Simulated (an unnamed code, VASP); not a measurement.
## One calculation of SiW2, two programs

Contents of INCAR:

```
PREC = Accurate
ENCUT = 600
EDIFF = 1E-7
ISMEAR = 0
SIGMA = 0.1
LREAL = False
LASPH = True
NELM = 80
ALGO = Fast
ISIF = 3
LWAVE = False
LCHARG = False
GGA = PE
IBRION = 2
NSW = 100
EDIFFG = -0.01
```

File KPOINTS:

```
regular mesh
0
Gamma
  18 18 6
```

The input POSCAR:

```
SiW2
1.0
    2.7466370316      0.0000000000      0.0000000000
   -1.3733185158      2.3786574444      0.0000000000
    0.0000000000      0.0000000000      7.8570014036
Si W
1 2
Direct
    0.0000000000      0.0000000000      0.0000000000
    0.0000000000      0.0000000000      0.6664893294
    0.0000000000      0.0000000000      0.3335106706
```

Input for the unnamed code:

```yaml
crystal:
  lattice:
    - [2.7466370316, 0.0, 0.0]
    - [-1.3733185158, 2.3786574444, 0.0]
    - [0.0, 0.0, 7.8570014036]
  atoms:
    - { symbol: Si, position: [0.0, 0.0, 0.0] }
    - { symbol: W, position: [0.0, 0.0, 0.6664893294] }
    - { symbol: W, position: [0.0, 0.0, 0.3335106706] }
basis:
  ecutwfc: 420
kpoints:
  mp_grid: { grid: [18, 18, 6] }
hamiltonian:
  xc: pbe
scf:
  occupations: { method: gaussian, width: 0.1 }
output:
  forces: true
  stress: true
  eigenvalues: true
relax:
  adjacent_minimum: "off"
  f_tol: 0.01
  max_steps: 80
  cell: { stress_tol: 0.05 }
```

Alike in both runs: task relaxation of cell and atoms; functional PBE; k mesh 18 × 18 × 6; occupations gaussian, width 0.1 eV; no spin polarisation.

|  | VASP | unnamed code |
| --- | --- | --- |
| version | VASP 6.6.1 | unnamed code |
| potentials or method | VASP PAW PBE potentials, release 64 (Si, W_sv) | scalar-relativistic, plane waves, PAW |
| plane-wave cutoff (eV) | 600 | 420 |
| valence electrons in the cell | 32 | 32 |

```csv
,VASP,unnamed code,unnamed code less VASP
"gap on the k mesh at the Fermi level, each at its own relaxed structure (eV)",none,none,-
relaxed volume (Å³/atom),17.08,17.05,-0.026
relaxed length of the cell vector where the two differ most in proportion (Å),7.657,7.651,-0.0053
```

A gap of «none» marks a metal or a gap that the smearing closes.

Neither program's run includes spin-orbit coupling.

How long it took:

- unnamed code: 24 s of wall time on 1 thread of an Intel Xeon 6975P-C (Granite Rapids), started by `dft run input.yaml --threads 1 --pin off --max-ram 2560MiB --backend cpu --events-out ev --progress --plain --runs-dir out`.

Each run was timed once on a host shared with other jobs, which can slow it. The unnamed code's time covers its whole relaxation, of 6 steps. The unnamed code was a development build. These times show the scale of the cost.
